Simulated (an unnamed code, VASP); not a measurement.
KI in VASP and in the unnamed code

```
CELL_PARAMETERS angstrom
4.29120 0.00000 0.00000
0.00000 4.29120 0.00000
0.00000 0.00000 4.16246
ATOMIC_POSITIONS crystal
K 0.00000 0.00000 0.00000
I 0.50000 0.50000 0.50000
```

Change from the starting cell: strain +0.000 along x and y, -0.030 along z, atoms carried along.

Alike in both runs: task single point; functional PBE; k mesh 6 × 6 × 6; occupations gaussian, width 0.05 eV; no spin polarisation.

|  | VASP | unnamed code |
| --- | --- | --- |
| version | VASP 6.6.1 | unnamed code |
| potentials or method | VASP PAW PBE potentials, release 64 (K_sv, I) | scalar-relativistic, plane waves, PAW |
| plane-wave cutoff (eV) | 520 | 420 |
| valence electrons in the cell | 16 | 26 |

```tsv
	VASP	unnamed code	unnamed code less VASP
gap on the k mesh at the Fermi level (eV)	3.28	3.28	+0.004
least direct gap on the mesh (eV)	3.62	3.63	+0.003
pressure (GPa)	1.0	1.0	-0.03
traceless stress, the component that is largest in VASP (GPa)	0.66	0.66	+0.002
```

With one functional, cell and mesh, what is left measures potentials, basis and numerics. VASP's potentials hold 16 valence electrons a cell and the unnamed code's 26, so a difference there can come from the potentials and not from the codes.

Neither program's run includes spin-orbit coupling.

Time and hardware:

|  | VASP | unnamed code |
| --- | --- | --- |
| wall time | not given | 3.3 s |
| run on | 1 core | 1 thread |
| processor | AMD EPYC 9R45 (Zen 5) | not recorded |
| launch command | `mpirun -np 1 vasp_std > vasp.out` | `dft run input.yaml --threads 1 --pin off --max-ram 1228MiB --backend cpu --events-out ev --progress --plain --runs-dir out` |

Each time is that of a single run on a shared host, so it is rough. A run may also have computed things that aren't shown. The unnamed code was a development build. These times show the scale of the cost.
